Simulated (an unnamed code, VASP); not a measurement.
Zn2Sn5N: VASP beside the unnamed code

```xyz
8
Lattice="5.8342 0.0000 0.0000 0.0000 5.8342 0.0000 0.0000 0.0000 5.7627" Properties=species:S:1:pos:R:3 pbc="T T T"
Zn    2.9171    2.9171    0.0000
Zn    0.0000    0.0000    2.8814
Sn    4.1597    0.0000    2.8814
Sn    1.6745    0.0000    2.8814
Sn    0.0000    1.6745    2.8814
Sn    0.0000    4.1597    2.8814
Sn    0.0000    0.0000    0.0000
N     2.9171    2.9171    2.8814
```

Alike in both runs: task relaxation of cell and atoms; functional PBE; k mesh 3 × 3 × 3; occupations gaussian, width 0.2 eV; no spin polarisation.

|  | VASP | unnamed code |
| --- | --- | --- |
| version | VASP 6.6.1 | unnamed code |
| potentials or method | VASP PAW PBE potentials, release 64 (Zn, Sn_d, N), cutoff 600 eV | scalar-relativistic, plane waves, PAW |
| valence electrons in the cell | 99 | 99 |

The unnamed code gave:

```
gap on the k mesh at the Fermi level, each at its own relaxed structure (eV) : none
relaxed volume (Å³/atom)                                                     : 38.33
relaxed cell length with the largest relative difference (Å)                 : 8.084
```

Task: Estimate VASP's values.

Result: gap on the k mesh at the Fermi level, each at its own relaxed structure (eV): none; relaxed volume (Å³/atom): 37.63; relaxed cell length with the largest relative difference (Å): 7.996.

A gap of «none» marks a metal or a gap that the smearing closes.

The k mesh is coarse, so the values compare programs but aren't converged. Noted on VASP's run: the volume moved by over 15 %.

How long it took:

- unnamed code: 70 s of wall time on 1 thread of an Intel Xeon 6975P-C (Granite Rapids), started by `dft run input.yaml --threads 1 --pin off --max-ram 2560MiB --backend cpu --events-out ev --progress --plain --runs-dir out`.

Each time is that of a single run on a shared host, so it is rough. The unnamed code's time covers its whole relaxation, of 17 steps. The unnamed code was a development build.
